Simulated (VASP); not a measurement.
A run of VASP 6.6.1:

File INCAR:

```
PREC = Accurate
ENCUT = 520
EDIFF = 1E-7
ISMEAR = 0
SIGMA = 0.05
LREAL = False
LASPH = True
NELM = 100
ALGO = Normal
ISIF = 2
LWAVE = False
LCHARG = False
GGA = PE
NBANDS = 64
```

KPOINTS

```
regular mesh
0
Gamma
  12 12 1
```

Contents of POSCAR:

```
WSe2
1.0
    3.3206779314      0.0000000000      0.0000000000
   -1.6603389657      2.8757914463      0.0000000000
    0.0000000000      0.0000000000     37.8008551940
W Se
4 8
Direct
    0.6666666667      0.3333333333      0.9017078408
    0.6666666667      0.3333333333      0.2946354236
    0.3333333333      0.6666666667      0.7053645764
    0.3333333333      0.6666666667      0.0982921592
    0.3333333333      0.6666666667      0.9449957770
    0.3333333333      0.6666666667      0.3379184716
    0.6666666667      0.3333333333      0.7486532095
    0.6666666667      0.3333333333      0.1415801562
    0.3333333333      0.6666666667      0.8584198438
    0.3333333333      0.6666666667      0.2513467905
    0.6666666667      0.3333333333      0.6620815284
    0.6666666667      0.3333333333      0.0550042230
```

Potentials or basis: VASP PAW PBE potentials, release 64 (W_sv, Se).

Launch:

```bash
$ cat potpaw_PBE.64/W_sv/POTCAR potpaw_PBE.64/Se/POTCAR > POTCAR
$ mpirun -np 1 vasp_std > vasp.out
```

Hardware: 1 thread of Intel Xeon 8259CL, on a shared host.

Problem. Estimate the wall time of this run.

Solution. Wall time 33 min on 1 thread of Intel Xeon 8259CL, on a shared host, peak memory 0.72 GiB. Counts: scf iterations 24, k points 19.
